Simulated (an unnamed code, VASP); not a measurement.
PbO2 in VASP and in the unnamed code

```
Pb O
1.0
     4.98385    0.00000    0.00000
     0.00000    4.98385    0.00000
     0.00000    0.00000    3.40762
Pb O
2 4
Direct
  0.00000 0.00000 0.00000
  0.50000 0.50000 0.50000
  0.30721 0.30721 0.00000
  0.19279 0.80721 0.50000
  0.80721 0.19279 0.50000
  0.69279 0.69279 0.00000
```

Alike in both runs: task single point; functional LDA; k mesh 6 × 6 × 8; occupations fermi-dirac, width 0.02 eV; no spin polarisation.

|  | VASP | unnamed code |
| --- | --- | --- |
| version | VASP 6.6.1 | unnamed code |
| potentials or method | VASP PAW LDA potentials, release 64 (Pb_d, O) | plane waves, PAW |
| plane-wave cutoff (eV) | 520 | 420 |
| valence electrons in the cell | 52 | 52 |

The unnamed code gave:

```
pressure (GPa)                                                : -3.4
traceless stress, the component that is largest in VASP (GPa) : -0.48
rms of the force components (eV/Å)                            : 0.032
```

Problem. What did VASP give for the same quantities?

Solution. Pressure (GPa): -3.1; traceless stress, the component that is largest in VASP (GPa): -0.32; rms of the force components (eV/Å): 0.027.

LDA's correlation is that of Perdew and Zunger in VASP and of Perdew and Wang (1992) in the unnamed code. Atom by atom the forces differ by 0.005 eV/Å (rms over components).

Spin-orbit coupling is off throughout.

Run times:

- unnamed code: 1.8 s of wall time on 4 threads of an Intel Xeon 6975P-C (Granite Rapids), started by `dft run input.yaml --threads 4 --pin off --max-ram 7372MiB --backend cpu --events-out ev --progress --plain --runs-dir out`.

Each run was timed once on a shared host, so it is rough. A run may also have computed things that aren't shown. The unnamed code was a development build. These times show the scale of the cost.
